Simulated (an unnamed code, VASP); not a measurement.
Cr5Ru in VASP and in the unnamed code

INCAR

```
PREC = Accurate
ENCUT = 520
EDIFF = 1E-6
ISMEAR = -1
SIGMA = 0.1
LREAL = False
LASPH = True
NELM = 80
ALGO = Normal
ISIF = 2
LWAVE = False
LCHARG = False
GGA = PE
NBANDS = 46
```

KPOINTS

```
Automatic mesh
0
Gamma
  9 9 9
```

The input POSCAR:

```
Cr5Ru
1.0
    0.0000000000      3.2395120000      3.2395120000
    3.2395120000      0.0000000000      3.2395120000
    3.2395120000      3.2395120000      0.0000000000
Cr Ru
5 1
Direct
    0.6250000000      0.6250000000      0.6250000000
    0.1250000000      0.6250000000      0.6250000000
    0.6250000000      0.6250000000      0.1250000000
    0.6250000000      0.1250000000      0.6250000000
    0.2500000000      0.2500000000      0.2500000000
    0.0000000000      0.0000000000      0.0000000000
```

Input for the unnamed code:

```yaml
crystal:
  lattice:
    - [0.0, 3.239512, 3.239512]
    - [3.239512, 0.0, 3.239512]
    - [3.239512, 3.239512, 0.0]
  atoms:
    - { symbol: Cr, position: [0.625, 0.625, 0.625] }
    - { symbol: Cr, position: [0.125, 0.625, 0.625] }
    - { symbol: Cr, position: [0.625, 0.625, 0.125] }
    - { symbol: Cr, position: [0.625, 0.125, 0.625] }
    - { symbol: Ru, position: [0.0, 0.0, 0.0] }
    - { symbol: Cr, position: [0.25, 0.25, 0.25] }
  symmetry: { tolerance: 0.0003 }
kpoints:
  mp_grid: { grid: [9, 9, 9], shift: [0, 0, 0] }
  band_path:
    path:
      - [0.0, 0.0, 0.0]
      - [-0.5, -0.5, 0.0]
      - [-0.375, -0.375, 0.25]
      - [-0.375, 0.0, 0.375]
      - [0.0, 0.0, 0.0]
      - [0.0, 0.0, 0.5]
      - [-0.5, -0.25, 0.25]
      - [-0.5, -0.5, 0.0]
    npoints: 8
magnetization:
  spin_polarized: false
scf:
  occupations: { method: fermi_dirac }
  lower_state_search: "off"
  max_iter: 200
hamiltonian:
  pseudopotentials: { kind: paw }
  xc: pbe
basis:
  ecutwfc: 420
  fft_grid_basis: typed
output:
  forces: true
  stress: true
  eigenvalues: true
  bader: true
  populations: true
  elf: true
  write_potential: true
  volumetric_format: npy
  dos:
    e_range: [-12, 8]
    de: 0.05
    projected: { site_lists: { Cr: [Cr], Ru: [Ru] } }
checkpoint:
  read: saved_state
```

Alike in both runs: task single point; functional PBE; k mesh 9 × 9 × 9; no spin polarisation.

|  | VASP | unnamed code |
| --- | --- | --- |
| version | VASP 6.6.1 | unnamed code |
| potentials or method | VASP PAW PBE potentials, release 64 (Cr_pv, Ru_pv) | PAW plane waves |
| plane-wave cutoff (eV) | 520 | 420 |
| occupations | fermi-dirac, width 0.1 eV | fermi-dirac |
| valence electrons in the cell | 74 | 86 |

The unnamed code gave:

- pressure (GPa): 21.8

Question: Which values does VASP return?

Answer: Pressure (GPa): 21.7.

VASP's potentials hold 74 valence electrons a cell and the unnamed code's 86, so a difference there can come from the potentials and not from the codes.
